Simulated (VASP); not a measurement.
# TiAl (P4mm) in VASP: single point with PBEsol

Aim: the single point of TiAl with PBEsol.

Program: VASP 6.6.1. These are calculated values, not measurements. Logs are shortened: lines on timing, memory, paths and dates and some standing lists are left out, and cuts for length are marked.

## (1) The cell of the first run

Symmetry: P4mm, No. 99, tetragonal system. The conventional cell has a = 3.156 Å, b = 3.156 Å, c = 3.156 Å, α = 90.00°, β = 90.00°, γ = 90.00°. Within 3.5 Å of Ti (site symmetry 4mm) lie 8 Al at 2.69 to 2.78 Å and 6 Ti at 3.16 Å. Within 3.5 Å of Al (site symmetry 4mm) lie 8 Ti at 2.69 to 2.78 Å and 6 Al at 3.16 Å.

## (2) Single point, PBEsol (atoms displaced along a vibrational mode)

INCAR

```
SYSTEM = TiAl
PREC = Accurate
ENCUT = 520
EDIFF = 1E-7
ISMEAR = 0
SIGMA = 0.15
LREAL = .False.
LASPH = .True.
NELM = 80
ALGO = Fast
ISIF = 2
LWAVE = .False.
LCHARG = .False.
GGA = PS
NBANDS = 23
```

KPOINTS

```
regular mesh
0
Gamma
  20 14 14
  0 0 0
```

POSCAR

```
TiAl
1.0
   -3.1564740774      0.0000000000      0.0000000000
    0.0000000000      3.1564740774      3.1564740774
    0.0000000000      3.1564740774     -3.1564740774
Ti Al
2 2
Direct
    1.0000000000     -0.0044644533      0.0044644533
    1.0000000000      0.4955355467      0.5044644533
    0.5000000000      0.5079202298     -0.0079202298
    0.5000000000      0.0079202298      0.4920797702
```

Potentials or basis: VASP PAW PBE potentials, release 64 (Ti_sv, Al).

Command:

```
$ cat potpaw_PBE.64/Ti_sv/POTCAR potpaw_PBE.64/Al/POTCAR > POTCAR
$ mpirun -np 1 vasp_std > vasp.out
```

OUTCAR:

```text
SYSTEM = TiAl
   PREC = Accurate
   ENCUT = 520
   EDIFF = 1E-7
   ISMEAR = 0
   LREAL = .False.
   LASPH = .True.
   NELM = 80
   ISIF = 2
   GGA = PS

 ion  position               nearest neighbor table
   1  0.000  0.996  0.004-   3 2.69   4 2.69   3 2.69   4 2.69   3 2.78   3 2.78   4 2.78   4 2.78

   2  0.000  0.496  0.504-   3 2.69   4 2.69   3 2.69   4 2.69   4 2.78   4 2.78   3 2.78   3 2.78

   3  0.500  0.508  0.992-   1 2.69   2 2.69   1 2.69   2 2.69   2 2.78   2 2.78   1 2.78   1 2.78
                             4 3.16   4 3.16   4 3.16   4 3.16
   4  0.500  0.008  0.492-   1 2.69   2 2.69   1 2.69   2 2.69   1 2.78   1 2.78   2 2.78   2 2.78
                             3 3.16   3 3.16   3 3.16   3 3.16

  LATTYP: Found a simple tetragonal cell.
 ALAT       =     4.4639284495
 C/A-ratio  =     0.7071067812

  Lattice vectors:

 A1 = (   0.0000000000,   3.1564740774,   3.1564740774)
 A2 = (   0.0000000000,   3.1564740774,  -3.1564740774)
 A3 = (  -3.1564740774,   0.0000000000,   0.0000000000)

Analysis of symmetry for initial positions (statically):
=====================================================================
 Subroutine PRICEL returns following result:

  LATTYP: Found a simple cubic cell.
 ALAT       =     3.1564740774

  Lattice vectors:

 A1 = (  -3.1564740774,   0.0000000000,   0.0000000000)
 A2 = (   0.0000000000,   0.0000000000,   3.1564740774)
 A3 = (   0.0000000000,   3.1564740774,   0.0000000000)

   2 primitive cells build up your supercell.

 Routine SETGRP: Setting up the symmetry group for a
 simple tetragonal supercell.

 Subroutine GETGRP returns: Found  4 space group operations
 (whereof  4 operations were pure point group operations)
 out of a pool of 16 trial point group operations.

The static configuration has the point symmetry C_2v.

Analysis of symmetry for dynamics (positions and initial velocities):
=====================================================================
 Subroutine PRICEL returns following result:

  LATTYP: Found a simple cubic cell.
 ALAT       =     3.1564740774

  Lattice vectors:

 A1 = (  -3.1564740774,   0.0000000000,   0.0000000000)
 A2 = (   0.0000000000,   0.0000000000,   3.1564740774)
 A3 = (   0.0000000000,   3.1564740774,   0.0000000000)

   2 primitive cells build up your supercell.

 Routine SETGRP: Setting up the symmetry group for a
 simple tetragonal supercell.
[... 97 lines left out ...]
   ISTART =      0    job   : 0-new  1-cont  2-samecut
   ICHARG =      2    charge: 1-file 2-atom 10-const
   ISPIN  =      1    spin polarized calculation?
   LNONCOLLINEAR =      F non collinear calculations
   LSORBIT =      F    spin-orbit coupling
   LASPH  =      T    aspherical Exc in radial PAW
   ENCUT  =  520.0 eV  38.22 Ry    6.18 a.u.   5.87  8.30  8.30*2*pi/ulx,y,z
   NELM   =     80;   NELMIN=  2; NELMDL= -5     # of ELM steps
   EDIFF  = 0.1E-06   stopping-criterion for ELM
   LREAL  =      F    real-space projection
   EDIFFG = 0.1E-05   stopping-criterion for IOM
   NSW    =      0    number of steps for IOM
   IBRION =     -1    ionic relax: 0-MD 1-quasi-New 2-CG
   NFREE  =      0    steps in history (QN), initial steepest desc. (CG)
   ISIF   =      2    stress and relaxation
   ISYM   =      2    0-nonsym 1-usesym 2-fastsym
   POTIM  = 0.5000    time-step for ionic-motion
   TEBEG  =    0.0;   TEEND  =   0.0 temperature during run
   PSTRESS=    0.0 pullay stress
   NELECT =      30.0000    total number of electrons
   NUPDOWN=      -1.0000    fix difference up-down
   EMIN   =  10.00;   EMAX   =-10.00  energy-range for DOS
   EFERMI =   0.00;   METHOD = LEGACY
   ISMEAR =     0;   SIGMA  =   0.15  broadening in eV -4-tet -1-fermi 0-gaus
   EFERMI_NEDOS =   21; number of points for ismear=-14 and -15
   IALGO  =     68    algorithm
   IMIX   =      4    mixing-type and parameters
     AMIX     =   0.40;   BMIX     =  1.00
     AMIX_MAG =   1.60;   BMIX_MAG =  1.00
  volume/ion in A,a.u.               =      15.72       106.11
  Fermi-wavevector in a.u.,A,eV,Ry     =   1.279096  2.417140 22.260297  1.636086
  Thomas-Fermi vector in A             =   2.411601
   LORBIT       =      0    0 simple, 1 ext, 2 COOP (PROOUT), +10 PAW based schemes
   GGA     = PS    functional components
   LHFCALC =     F    Hartree Fock is set to
   AEXX    =    0.0000 exact exchange contribution
   IVDW    =     0    specifies the selected vdW correction
   LEPSILON=     F    determine dielectric tensor
   LRPA    =     F    only Hartree local field effects (RPA)
 non-spin polarized calculation
 RMM-DIIS sequential band-by-band and
 Gauss-broadening in eV      SIGMA  =   0.15
  energy-cutoff  :      520.00
  volume of cell :       62.90
 maximum number of plane-waves:      1720
 NGX is ok and might be reduce to    24

 number of electron      29.9999996 magnetization

 Free energy of the ion-electron system (eV)
  ---------------------------------------------------
  ext. energy  EPLUGINS =         0.00000000
  ---------------------------------------------------
  free energy    TOTEN  =       -25.92172697 eV

  energy without entropy =      -25.86762911  energy(sigma->0) =      -25.89467804

 E-fermi :   8.8996     XC(G=0): -11.2813

 val. band max:        8.8990134858   @ k =   0.3500  -0.1429   0.4286
 cond. band min:       8.9021021000   @ k =   0.2500  -0.2857   0.3571
 fundamental gap:      0.0030886141
 Fermi energy:         8.8996014475

 k-point     1 :       0.0000    0.0000    0.0000
  band No.  band energies     occupation
      1     -47.7162      2.00000
      2     -47.6833      2.00000
      3     -24.1786      2.00000
      4     -24.1771      2.00000
      5     -24.0174      2.00000
      6     -24.0171      2.00000
[... 613 lines left out ...]
     22      13.2830      0.00000
     23      13.4603      0.00000

 [... further k-points ...]
[... 5 lines left out ...]
  --------------------------------------------------------------------------------------
  -------------------------------------------------------------------------------------
  Total        0.1686803      0.1655663      0.0473894      0.0000000      0.0000000      0.0000000
  in kB        4.2967312      4.2174099      1.2071325      0.0000000      0.0000000      0.0000000
  external PRESSURE =       3.2404246 kB  Pullay stress =       0.0000000 kB

 VOLUME and BASIS-vectors are now :
 -----------------------------------------------------------------------------
  energy-cutoff  :      520.00
  volume of cell :       62.90
      direct lattice vectors                 reciprocal lattice vectors
    -3.156474077  0.000000000  0.000000000    -0.316809191  0.000000000  0.000000000
     0.000000000  3.156474077  3.156474077     0.000000000  0.158404596  0.158404596
     0.000000000  3.156474077 -3.156474077     0.000000000  0.158404596 -0.158404596

 POSITION                                       TOTAL-FORCE (eV/Angst)
 -----------------------------------------------------------------------------------
      0.00000      3.15647      3.12829        -0.000000      0.000000      0.517138
      0.00000      3.15647     -0.02818         0.000000      0.000000      0.517138
     -1.57824      4.73471     -1.52824         0.000000      0.000000     -0.517138
     -1.57824      1.57824     -1.52824         0.000000      0.000000     -0.517138
 -----------------------------------------------------------------------------------
    total drift:                               -0.000000     -0.000001     -0.000394

  FREE ENERGIE OF THE ION-ELECTRON SYSTEM (eV)
  ---------------------------------------------------
  free  energy   TOTEN  =       -25.9217269706 eV

  energy  without entropy=      -25.8676291079  energy(sigma->0) =      -25.89467804
```

OSZICAR:

```text
N       E                     dE             d eps       ncg     rms          rms(c)
DAV:   1     0.290792114472E+03    0.29079E+03   -0.14281E+04 28842   0.141E+03
DAV:   2    -0.102223574808E+01   -0.29181E+03   -0.28358E+03 29192   0.417E+02
DAV:   3    -0.277484212576E+02   -0.26726E+02   -0.25764E+02 52947   0.109E+02
[... 30 lines left out ...]
RMM:  34    -0.259217269808E+02   -0.19300E-06   -0.25037E-06 35313   0.634E-03    0.296E-04
RMM:  35    -0.259217270700E+02   -0.89142E-07   -0.12803E-06 34123   0.558E-03    0.241E-04
RMM:  36    -0.261139842073E+02   -0.19226E+00   -0.87750E-07 33228   0.504E-03    0.567E-02
RMM:  37    -0.259217270458E+02    0.19226E+00   -0.43829E-08 35242   0.487E-03    0.901E-04
RMM:  38    -0.259217269706E+02    0.75230E-07    0.38661E-07 34378   0.443E-03
   1 F= -.25921727E+02 E0= -.25894678E+02  d E =-.540979E-01
```

It took 48 min on 1 thread of Oxide Virtual Turin-like, shared host; peak memory 0.76 GiB.

What came out:

| Quantity | Value |
| --- | --- |
| Free energy | -25.9217 eV |
| Pressure | 0.3 GPa |
| Largest force | 0.517 eV/Å |
| Band gap on the k mesh | zero (bands 15 and 16 overlap by 1.89 eV) |

Forces in eV/Å, atoms in the order of the input:
```
Ti   0.000  0.000  0.517
Ti   0.000  0.000  0.517
Al   0.000  0.000 -0.517
Al   0.000  0.000 -0.517
```

Stress tensor (GPa, compression positive):
```
0.43 0.00 0.00
0.00 0.42 0.00
0.00 0.00 0.12
```

Levels at points of the mesh, in eV from the Fermi level:
```csv
k point,band 11,band 12,band 13,band 14,band 15,band 16,band 17,band 18,band 19,band 20
"(0.00, 0.00, 0.00)",-2.11,-2.09,-1.49,-1.49,-1.48,0.69,0.71,1.83,1.84,1.84
"(0.50, 0.00, 0.00)",-3.16,-3.15,-3.15,-0.57,0.13,0.15,0.78,2.05,2.90,2.96
"(0.00, 0.50, 0.00)",-1.99,-1.99,-1.80,-1.80,0.10,0.10,0.84,0.84,1.25,1.25
"(0.50, 0.50, 0.00)",-3.50,-3.50,-1.86,-1.86,0.23,0.23,0.51,0.51,1.13,1.13
"(0.00, 0.50, 0.50)",-5.24,-5.24,-0.58,-0.57,0.13,0.14,0.15,0.15,2.05,2.05
"(0.50, 0.50, 0.50)",-2.11,-2.09,-2.09,-2.09,-1.49,-1.48,0.69,0.71,0.72,0.72
```

Caveat: the cell differs from its parent crystal (atoms displaced along a vibrational mode); the PAW data sets were made with another functional, which shifts forces and pressure a little.
